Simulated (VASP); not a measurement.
# SiO2 (P4_2/mnm) in VASP: notebook

Runs on SiO2. Level: r2SCAN. Tasks: single point, relaxation of cell and atoms.

All numbers are computed with VASP 6.6.1; they aren't measurements. Logs are shortened: lines on timing, memory, paths and dates and some standing lists are left out, and cuts for length are marked.

## Step 1: The cell of the first run

The structure is tetragonal, space group P4_2/mnm (No. 136). The conventional cell has a = 4.185 Å, b = 4.185 Å, c = 2.669 Å, α = 90.00°, β = 90.00°, γ = 90.00°. Within 2.3 Å of Si (site symmetry mmm) lie 6 O at 1.76 to 1.81 Å. Within 2.3 Å of O (site symmetry m2m) lie 3 Si at 1.76 to 1.81 Å and 1 O at 2.30 Å.

## Step 2: Single point, r2SCAN

The input, POSCAR:

```
SiO2
1.0
    4.1851754445      0.0000000000      0.0000000000
    0.0000000000      4.1851754445      0.0000000000
    0.0000000000      0.0000000000      2.6689060917
Si O
2 4
Direct
    0.0000000000      0.0000000000      0.0000000000
    0.5000000000      0.5000000000      0.5000000000
    0.3061006849      0.3061006849      0.0000000000
    0.1938993151      0.8061006849      0.5000000000
    0.6938993151      0.6938993151      0.0000000000
    0.8061006849      0.1938993151      0.5000000000
```

The input, INCAR.step1:

```
SYSTEM = SiO2
ALGO     = Normal         ! electronic algorithm
EDIFF    = 1E-5           ! SCF threshold, eV
ENCUT    = 660            ! plane-wave cutoff, eV
GGA      = PE             ! functional
GGA_COMPAT= .False.      
ISMEAR   = 0              ! smearing method
LASPH    = .True.         ! aspherical terms in the spheres
LCHARG   = .False.        ! write CHGCAR
LREAL    = .False.        ! projectors in reciprocal space
LWAVE    = .True.         ! write WAVECAR
NBANDS   = 25             ! bands
NELM     = 120            ! most SCF steps
PREC     = Accurate       ! precision mode
SIGMA    = 0.02           ! smearing width, eV
```

The input, INCAR.step2:

```
SYSTEM = SiO2
ALGO     = Normal         ! electronic algorithm
EDIFF    = 1E-6           ! SCF threshold, eV
ENCUT    = 660            ! plane-wave cutoff, eV
GGA_COMPAT= .False.      
ISIF     = 2              ! what is computed and relaxed
ISMEAR   = 0              ! smearing method
ISTART   = 1            
LASPH    = .True.         ! aspherical terms in the spheres
LCHARG   = .True.         ! write CHGCAR
LELF     = .True.         ! ELF
LMIXTAU  = .True.       
LREAL    = .False.        ! projectors in reciprocal space
LVHAR    = .True.       
LWAVE    = .False.        ! write WAVECAR
METAGGA  = R2SCAN         ! meta-GGA
NBANDS   = 25             ! bands
NELM     = 120            ! most SCF steps
PREC     = Accurate       ! precision mode
SIGMA    = 0.02           ! smearing width, eV
```

The input, KPOINTS:

```
k-points
0
Gamma
  6 6 8
  0 0 0
```

Potentials or basis: VASP PAW PBE potentials, release 64 (Si, O).

Run with:

```sh
$ cat potpaw_PBE.64/Si/POTCAR potpaw_PBE.64/O/POTCAR > POTCAR
$ cp INCAR.step1 INCAR
$ mpirun -np 1 vasp_std > vasp.out
$ cp INCAR.step2 INCAR
$ mpirun -np 1 vasp_std > vasp.out
```

OUTCAR:

```text
SYSTEM = SiO2
   EDIFF = 1E-6
   ENCUT = 660
   ISIF = 2
   ISMEAR = 0
   ISTART = 1
   LASPH = .True.
   LREAL = .False.
   METAGGA = R2SCAN
   NELM = 120
   PREC = Accurate

 ion  position               nearest neighbor table
   1  0.000  0.000  0.000-   4 1.76   6 1.76   4 1.76   6 1.76   5 1.81   3 1.81
   2  0.500  0.500  0.500-   3 1.76   5 1.76   3 1.76   5 1.76   4 1.81   6 1.81
   3  0.306  0.306  0.000-   2 1.76   2 1.76   1 1.81
   4  0.194  0.806  0.500-   1 1.76   1 1.76   2 1.81
   5  0.694  0.694  0.000-   2 1.76   2 1.76   1 1.81
   6  0.806  0.194  0.500-   1 1.76   1 1.76   2 1.81

  LATTYP: Found a simple tetragonal cell.
 ALAT       =     4.1851754445
 C/A-ratio  =     0.6377047097

  Lattice vectors:

 A1 = (   4.1851754445,   0.0000000000,   0.0000000000)
 A2 = (   0.0000000000,   4.1851754445,   0.0000000000)
 A3 = (   0.0000000000,   0.0000000000,   2.6689060917)

Analysis of symmetry for initial positions (statically):
=====================================================================
 Subroutine PRICEL returns:
 Original cell was already a primitive cell.

 Routine SETGRP: Setting up the symmetry group for a
 simple tetragonal supercell.

 Subroutine GETGRP returns: Found 16 space group operations
 (whereof  8 operations were pure point group operations)
 out of a pool of 16 trial point group operations.

The static configuration has the point symmetry D_2h.
 The point group associated with its full space group is D_4h.

Analysis of symmetry for dynamics (positions and initial velocities):
=====================================================================
 Subroutine PRICEL returns:
 Original cell was already a primitive cell.

 Routine SETGRP: Setting up the symmetry group for a
 simple tetragonal supercell.

 Subroutine GETGRP returns: Found 16 space group operations
 (whereof  8 operations were pure point group operations)
 out of a pool of 16 trial point group operations.

The dynamic configuration has the point symmetry D_2h.
 The point group associated with its full space group is D_4h.

 Subroutine INISYM returns: Found 16 space group operations
 (whereof  8 operations are pure point group operations),
 and found     1 'primitive' translations

----------------------------------------------------------------------------------------

                                     Primitive cell

  volume of cell :      46.7477

[... 100 lines left out ...]
   IBRION =     -1    ionic relax: 0-MD 1-quasi-New 2-CG
   NFREE  =      0    steps in history (QN), initial steepest desc. (CG)
   ISIF   =      2    stress and relaxation
   ISYM   =      2    0-nonsym 1-usesym 2-fastsym
   POTIM  = 0.5000    time-step for ionic-motion
   TEBEG  =    0.0;   TEEND  =   0.0 temperature during run
   PSTRESS=    0.0 pullay stress
   NELECT =      32.0000    total number of electrons
   NUPDOWN=      -1.0000    fix difference up-down
   EMIN   =  10.00;   EMAX   =-10.00  energy-range for DOS
   EFERMI =   0.00;   METHOD = LEGACY
   ISMEAR =     0;   SIGMA  =   0.02  broadening in eV -4-tet -1-fermi 0-gaus
   EFERMI_NEDOS =   21; number of points for ismear=-14 and -15
   IALGO  =     38    algorithm
   IMIX   =      4    mixing-type and parameters
     AMIX     =   0.40;   BMIX     =  1.00
     AMIX_MAG =   1.60;   BMIX_MAG =  1.00
  volume/ion in A,a.u.               =       7.79        52.58
  Fermi-wavevector in a.u.,A,eV,Ry     =   1.442795  2.726487 28.322667  2.081657
  Thomas-Fermi vector in A             =   2.561275
   LORBIT       =      0    0 simple, 1 ext, 2 COOP (PROOUT), +10 PAW based schemes
   METAGGA = R2SCAN    functional components
   LHFCALC =     F    Hartree Fock is set to
   AEXX    =    0.0000 exact exchange contribution
   IVDW    =     0    specifies the selected vdW correction
   LEPSILON=     F    determine dielectric tensor
   LRPA    =     F    only Hartree local field effects (RPA)
 non-spin polarized calculation
 Gauss-broadening in eV      SIGMA  =   0.02
  energy-cutoff  :      660.00
  volume of cell :       46.75
 maximum number of plane-waves:      1835
 NGX is ok and might be reduce to    36

 number of electron      32.0000002 magnetization

 Free energy of the ion-electron system (eV)
  ---------------------------------------------------
  ext. energy  EPLUGINS =         0.00000000
  ---------------------------------------------------
  free energy    TOTEN  =       -58.81495088 eV

  energy without entropy =      -58.81495088  energy(sigma->0) =      -58.81495088

 E-fermi :   7.9940     XC(G=0): -12.8657

 val. band max:        7.7825927142   @ k =   0.0000   0.0000   0.0000
 cond. band min:      14.2932152778   @ k =   0.0000   0.0000   0.0000
 fundamental gap:      6.5106225636
 Fermi energy:         7.9939724855

 k-point     1 :       0.0000    0.0000    0.0000
  band No.  band energies     occupation
      1     -15.7454      2.00000
      2     -12.1635      2.00000
      3     -12.1635      2.00000
      4     -11.9045      2.00000
      5      -3.2473      2.00000
      6       1.2781      2.00000
[... 661 lines left out ...]
     24      21.8259      0.00000
     25      22.6195      0.00000

 [... further k-points ...]

------------------------ aborting loop because EDIFF is reached ----------------------------------------

  FORCE on cell =-STRESS in cart. coord.  units (eV):
  Direction    XX          YY          ZZ          XY          YZ          ZX
  --------------------------------------------------------------------------------------
  -------------------------------------------------------------------------------------
  Total       -0.1199331     -0.1199331      0.1317310     -0.0000000      0.0000000      0.0000000
  in kB       -4.1104477     -4.1104477      4.5147936     -0.0000000      0.0000000      0.0000000
  external PRESSURE =      -1.2353673 kB  Pullay stress =       0.0000000 kB

 VOLUME and BASIS-vectors are now :
 -----------------------------------------------------------------------------
  energy-cutoff  :      660.00
  volume of cell :       46.75
      direct lattice vectors                 reciprocal lattice vectors
     4.185175444  0.000000000  0.000000000     0.238938609  0.000000000  0.000000000
     0.000000000  4.185175444  0.000000000     0.000000000  0.238938609  0.000000000
     0.000000000  0.000000000  2.668906092     0.000000000  0.000000000  0.374685345

 POSITION                                       TOTAL-FORCE (eV/Angst)
 -----------------------------------------------------------------------------------
      0.00000      0.00000      0.00000        -0.000000      0.000000      0.000000
      2.09259      2.09259      1.33445        -0.000000      0.000000      0.000000
      1.28109      1.28109      0.00000        -0.012879     -0.012879      0.000000
      0.81150      3.37367      1.33445         0.012879     -0.012879      0.000000
      2.90409      2.90409      0.00000         0.012879      0.012879     -0.000000
      3.37367      0.81150      1.33445        -0.012879      0.012879      0.000000
 -----------------------------------------------------------------------------------
    total drift:                                0.000000     -0.000000     -0.000000

  FREE ENERGIE OF THE ION-ELECTRON SYSTEM (eV)
  ---------------------------------------------------
  free  energy   TOTEN  =       -58.8149508760 eV

  energy  without entropy=      -58.8149508760  energy(sigma->0) =      -58.81495088
```

OSZICAR.step1:

```text
N       E                     dE             d eps       ncg     rms          rms(c)
DAV:   1     0.164764486778E+03    0.16476E+03   -0.20255E+04  2500   0.150E+03
DAV:   2    -0.428300702492E+02   -0.20759E+03   -0.19920E+03  3213   0.313E+02
DAV:   3    -0.508686908303E+02   -0.80386E+01   -0.80005E+01  3358   0.574E+01
DAV:   4    -0.509219211403E+02   -0.53230E-01   -0.53214E-01  2926   0.537E+00
DAV:   5    -0.509223329122E+02   -0.41177E-03   -0.41170E-03  3353   0.456E-01    0.175E+01
DAV:   6    -0.462399368918E+02    0.46824E+01   -0.13132E+01  3165   0.245E+01    0.805E+00
DAV:   7    -0.462776621182E+02   -0.37725E-01   -0.77125E-01  3184   0.511E+00    0.294E+00
DAV:   8    -0.462905059227E+02   -0.12844E-01   -0.26226E-02  3124   0.142E+00    0.109E+00
DAV:   9    -0.462968331936E+02   -0.63273E-02   -0.96062E-03  3131   0.832E-01    0.265E-01
DAV:  10    -0.462970372308E+02   -0.20404E-03   -0.45197E-04  3137   0.154E-01    0.428E-02
DAV:  11    -0.462970194941E+02    0.17737E-04   -0.75471E-05  3245   0.632E-02    0.768E-03
DAV:  12    -0.462970202717E+02   -0.77763E-06   -0.48464E-06  1923   0.166E-02
   1 F= -.46297020E+02 E0= -.46297020E+02  d E =-.255019E-25
```

Run time: 5.7 min. Hardware: 1 thread of Oxide Virtual Turin-like, shared host; peak memory 0.17 GiB.

Results:

* Free energy: -58.8150 eV
* Pressure: -0.1 GPa
* Largest force: 0.018 eV/Å
* Band gap on the k mesh: 6.51 eV

Forces in eV/Å, atoms in the order of the input:
```
Si   0.000  0.000  0.000
Si   0.000  0.000  0.000
O   -0.013 -0.013  0.000
O    0.013 -0.013  0.000
O    0.013  0.013  0.000
O   -0.013  0.013  0.000
```

Caveat: the PAW data sets were made with another functional, which shifts forces and pressure a little.

## Step 3: Relaxation of cell and atoms, r2SCAN

This run uses another cell than the first one, of 7.75 Å³/atom.

The input, POSCAR:

```
SiO2
1.0
    4.1773000000      0.0000000000      0.0000000000
    0.0000000000      4.1773000000      0.0000000000
    0.0000000000      0.0000000000      2.6652000000
Si O
2 4
Direct
    0.0000000000      0.0000000000      0.0000000000
    0.5000000000      0.5000000000      0.5000000000
    0.3059000000      0.3059000000      0.0000000000
    0.1941000000      0.8059000000      0.5000000000
    0.6941000000      0.6941000000      0.0000000000
    0.8059000000      0.1941000000      0.5000000000
```

The input, INCAR.step1:

```
PREC = Accurate
ENCUT = 660
ISMEAR = 0
SIGMA = 0.02
LREAL = F
LASPH = T
NELM = 120
GGA = PE
ALGO = Normal
EDIFF = 1E-5
LWAVE = T
LCHARG = F
GGA_COMPAT = F
IBRION = 2
ISIF = 3
EDIFFG = -0.005
NELMIN = 4
NSW = 100
```

The input, INCAR.step2:

```
PREC = Accurate
ENCUT = 660
EDIFF = 1E-7
ISMEAR = 0
SIGMA = 0.02
LREAL = F
LASPH = T
NELM = 120
ALGO = Normal
ISIF = 3
LWAVE = F
LCHARG = F
METAGGA = R2SCAN
LMIXTAU = T
IBRION = 2
NSW = 100
EDIFFG = -0.002
ISTART = 1
GGA_COMPAT = F
NELMIN = 4
```

The input, KPOINTS:

```
regular mesh
0
Gamma
  6 6 8
```

Potentials or basis: VASP PAW PBE potentials, release 64 (Si, O).

Run with:

```sh
$ cat potpaw_PBE.64/Si/POTCAR potpaw_PBE.64/O/POTCAR > POTCAR
$ cp INCAR.step1 INCAR
$ mpirun -np 1 vasp_std > vasp.out
$ cp INCAR.step2 INCAR
$ mpirun -np 1 vasp_std > vasp.out
```

Wall time 23 min (1 thread of Oxide Virtual Turin-like, shared host); peak memory 0.18 GiB.

The run converged. Its results:

```yaml
Free_energy: -58.8141 eV
Relaxed_volume: 7.78 Å³/atom
Relaxed_cell: a = 4.181 Å, b = 4.181 Å, c = 2.672 Å, α = 90.00°, β = 90.00°, γ = 90.00°
Space_group_after_relaxing_to_0.1_Å: P4_2/mnm (No. 136)
Energy_gained_by_relaxing: 0.2 meV/atom
Ionic_steps: 5
Pressure_after_relaxing: 0.0 GPa
Band_gap_on_the_k_mesh: 6.51 eV
```

Step by step:
```
step  energy change (eV)  largest force (eV/Å)  pressure (GPa)  volume (Å³)
   1              0.0000                0.0176            1.50        46.51
   2              0.0012                0.0643           -2.26        47.00
   3             -0.0011                0.0164           -0.04        46.71
   4             -0.0011                0.0115            0.00        46.70
   5             -0.0011                0.0006           -0.01        46.71
```

Final structure:
```cif
data_structure
_symmetry_space_group_name_H-M 'P 1'
_symmetry_Int_Tables_number 1
_cell_length_a 4.1810
_cell_length_b 4.1810
_cell_length_c 2.6718
_cell_angle_alpha 90.000
_cell_angle_beta 90.000
_cell_angle_gamma 90.000
_cell_volume 46.71
loop_
_atom_site_label
_atom_site_type_symbol
_atom_site_fract_x
_atom_site_fract_y
_atom_site_fract_z
_atom_site_occupancy
Si1 Si 0.00000 0.00000 0.00000 1
Si2 Si 0.50000 0.50000 0.50000 1
O1 O 0.30592 0.30592 0.00000 1
O2 O 0.19408 0.80592 0.50000 1
O3 O 0.69408 0.69408 0.00000 1
O4 O 0.80592 0.19408 0.50000 1
```

Levels at points of the mesh, in eV from the valence-band top:
```tsv
k point	band 12	band 13	band 14	band 15	band 16	band 17	band 18	band 19	band 20
(0.00, 0.00, 0.00)	-3.19	-2.52	-0.88	-0.88	0.00	6.51	7.62	9.45	9.45
(0.50, 0.00, 0.00)	-3.94	-2.72	-2.72	-1.08	-1.08	8.69	8.69	10.03	10.03
(0.50, 0.50, 0.00)	-3.32	-2.70	-2.70	-2.32	-2.32	8.39	8.39	11.04	11.04
(0.00, 0.00, 0.50)	-4.67	-3.12	-3.12	-2.71	-2.71	10.15	10.15	13.74	13.74
(0.50, 0.00, 0.50)	-4.01	-2.31	-2.31	-1.80	-1.80	9.82	9.82	10.91	10.91
(0.50, 0.50, 0.50)	-4.54	-1.78	-1.78	-1.61	-1.61	8.16	8.16	12.02	12.02
```

Caveat: the PAW data sets were made with another functional, which shifts forces and pressure a little. r2SCAN opens gaps a little over a GGA but as a rule still falls short of measured ones.
